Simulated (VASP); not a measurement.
Input of a VASP 6.6.1 run:

INCAR

```
  PREC = Accurate
  ENCUT = 600
  EDIFF = 1E-6
  ISMEAR = -1
  SIGMA = 0.01
  LREAL = Auto
  LASPH = True
  NELM = 120
  ALGO = Normal
  ISIF = 2
  LWAVE = False
  LCHARG = False
  GGA = PE
  NBANDS = 238
  GGA_COMPAT = False
```

The input KPOINTS:

```
Automatic mesh
0
Gamma
  1 1 1
```

The input POSCAR:

```
Al2O3
1.0
    4.8078835245      2.7758328471      8.7484141875
   -4.8078835245      2.7758328471      8.7484141875
    0.0000000000     -5.5516656942      8.7484141875
Al O
32 48
Direct
    0.3239214542      0.3239214542      0.3239214542
    0.4260785458      0.4260785458      0.4260785458
    0.0739214542      0.0739214542      0.0739214542
    0.1760785458      0.1760785458      0.1760785458
    0.3239214542      0.3239214542      0.8239214542
    0.4260785458      0.4260785458      0.9260785458
    0.0739214542      0.0739214542      0.5739214542
    0.1760785458      0.1760785458      0.6760785458
    0.3239214542      0.8239214542      0.3239214542
    0.4260785458      0.9260785458      0.4260785458
    0.0739214542      0.5739214542      0.0739214542
    0.1760785458      0.6760785458      0.1760785458
    0.3239214542      0.8239214542      0.8239214542
    0.4260785458      0.9260785458      0.9260785458
    0.0739214542      0.5739214542      0.5739214542
    0.1760785458      0.6760785458      0.6760785458
    0.8239214542      0.3239214542      0.3239214542
    0.9260785458      0.4260785458      0.4260785458
    0.5739214542      0.0739214542      0.0739214542
    0.6760785458      0.1760785458      0.1760785458
    0.8239214542      0.3239214542      0.8239214542
    0.9260785458      0.4260785458      0.9260785458
    0.5739214542      0.0739214542      0.5739214542
    0.6760785458      0.1760785458      0.6760785458
    0.8239214542      0.8239214542      0.3239214542
    0.9260785458      0.9260785458      0.4260785458
    0.5739214542      0.5739214542      0.0739214542
    0.6760785458      0.6760785458      0.1760785458
    0.8239214542      0.8239214542      0.8239214542
    0.9260785458      0.9260785458      0.9260785458
    0.5739214542      0.5739214542      0.5739214542
    0.6760785458      0.6760785458      0.6760785458
    0.2217707494      0.0282292506      0.3750000000
    0.4717707494      0.1250000000      0.2782292506
    0.0282292506      0.3750000000      0.2217707494
    0.3750000000      0.2217707494      0.0282292506
    0.1250000000      0.2782292506      0.4717707494
    0.2782292506      0.4717707494      0.1250000000
    0.2217707494      0.0282292506      0.8750000000
    0.4717707494      0.1250000000      0.7782292506
    0.0282292506      0.3750000000      0.7217707494
    0.3750000000      0.2217707494      0.5282292506
    0.1250000000      0.2782292506      0.9717707494
    0.2782292506      0.4717707494      0.6250000000
    0.2217707494      0.5282292506      0.3750000000
    0.4717707494      0.6250000000      0.2782292506
    0.0282292506      0.8750000000      0.2217707494
    0.3750000000      0.7217707494      0.0282292506
    0.1250000000      0.7782292506      0.4717707494
    0.2782292506      0.9717707494      0.1250000000
    0.2217707494      0.5282292506      0.8750000000
    0.4717707494      0.6250000000      0.7782292506
    0.0282292506      0.8750000000      0.7217707494
    0.3750000000      0.7217707494      0.5282292506
    0.1250000000      0.7782292506      0.9717707494
    0.2782292506      0.9717707494      0.6250000000
    0.7217707494      0.0282292506      0.3750000000
    0.9717707494      0.1250000000      0.2782292506
    0.5282292506      0.3750000000      0.2217707494
    0.8750000000      0.2217707494      0.0282292506
    0.6250000000      0.2782292506      0.4717707494
    0.7782292506      0.4717707494      0.1250000000
    0.7217707494      0.0282292506      0.8750000000
    0.9717707494      0.1250000000      0.7782292506
    0.5282292506      0.3750000000      0.7217707494
    0.8750000000      0.2217707494      0.5282292506
    0.6250000000      0.2782292506      0.9717707494
    0.7782292506      0.4717707494      0.6250000000
    0.7217707494      0.5282292506      0.3750000000
    0.9717707494      0.6250000000      0.2782292506
    0.5282292506      0.8750000000      0.2217707494
    0.8750000000      0.7217707494      0.0282292506
    0.6250000000      0.7782292506      0.4717707494
    0.7782292506      0.9717707494      0.1250000000
    0.7217707494      0.5282292506      0.8750000000
    0.9717707494      0.6250000000      0.7782292506
    0.5282292506      0.8750000000      0.7217707494
    0.8750000000      0.7217707494      0.5282292506
    0.6250000000      0.7782292506      0.9717707494
    0.7782292506      0.9717707494      0.6250000000
```

Potentials or basis: VASP PAW PBE potentials, release 64 (Al, O).

Command:

```bash
$ cat potpaw_PBE.64/Al/POTCAR potpaw_PBE.64/O/POTCAR > POTCAR
$ mpirun -np 1 vasp_gam > vasp.out
```

Problem. Estimate the largest force.

Solution. 0.010 eV/Å.

Problem. Predict the pressure.

Solution. -0.5 GPa.

Problem. What does it give for the band gap on the k mesh?

Solution. 5.85 eV.

Forces on the atoms (eV/Å):
```
Al   0.000  0.000 -0.010
Al   0.000  0.000  0.010
Al   0.000  0.000 -0.010
Al   0.000  0.000  0.010
Al   0.000  0.000 -0.010
Al   0.000  0.000  0.010
Al   0.000  0.000 -0.010
Al   0.000  0.000  0.010
Al   0.000  0.000 -0.010
Al   0.000  0.000  0.010
Al   0.000  0.000 -0.010
Al   0.000  0.000  0.010
Al   0.000  0.000 -0.010
Al   0.000  0.000  0.010
Al   0.000  0.000 -0.010
Al   0.000  0.000  0.010
Al   0.000  0.000 -0.010
Al   0.000  0.000  0.010
Al   0.000  0.000 -0.010
Al   0.000  0.000  0.010
Al   0.000  0.000 -0.010
Al   0.000  0.000  0.010
Al   0.000  0.000 -0.010
Al   0.000  0.000  0.010
Al   0.000  0.000 -0.010
Al   0.000  0.000  0.010
Al   0.000  0.000 -0.010
Al   0.000  0.000  0.010
Al   0.000  0.000 -0.010
Al   0.000  0.000  0.010
Al   0.000  0.000 -0.010
Al   0.000  0.000  0.010
O   -0.001  0.000  0.000
O    0.000 -0.001  0.000
O    0.000  0.001  0.000
O    0.000 -0.001  0.000
O    0.000  0.001  0.000
O    0.001  0.000  0.000
O   -0.001  0.000  0.000
O    0.000 -0.001  0.000
O    0.000  0.001  0.000
O    0.000 -0.001  0.000
O    0.000  0.001  0.000
O    0.001  0.000  0.000
O   -0.001  0.000  0.000
O    0.000 -0.001  0.000
O    0.000  0.001  0.000
O    0.000 -0.001  0.000
O    0.000  0.001  0.000
O    0.001  0.000  0.000
O   -0.001  0.000  0.000
O    0.000 -0.001  0.000
O    0.000  0.001  0.000
O    0.000 -0.001  0.000
O    0.000  0.001  0.000
O    0.001  0.000  0.000
O   -0.001  0.000  0.000
O    0.000 -0.001  0.000
O    0.000  0.001  0.000
O    0.000 -0.001  0.000
O    0.000  0.001  0.000
O    0.001  0.000  0.000
O   -0.001  0.000  0.000
O    0.000 -0.001  0.000
O    0.000  0.001  0.000
O    0.000 -0.001  0.000
O    0.000  0.001  0.000
O    0.001  0.000  0.000
O   -0.001  0.000  0.000
O    0.000 -0.001  0.000
O    0.000  0.001  0.000
O    0.000 -0.001  0.000
O    0.000  0.001  0.000
O    0.001  0.000  0.000
O   -0.001  0.000  0.000
O    0.000 -0.001  0.000
O    0.000  0.001  0.000
O    0.000 -0.001  0.000
O    0.000  0.001  0.000
O    0.001  0.000  0.000
```

Caveat: the k points lie up to 0.79 Å⁻¹ apart. A k mesh can miss the band edges.

The PBE single point behind this (80 atoms in its input) took 13 min of wall time on one MPI rank of Intel Xeon 8259CL. The host was shared with other jobs.
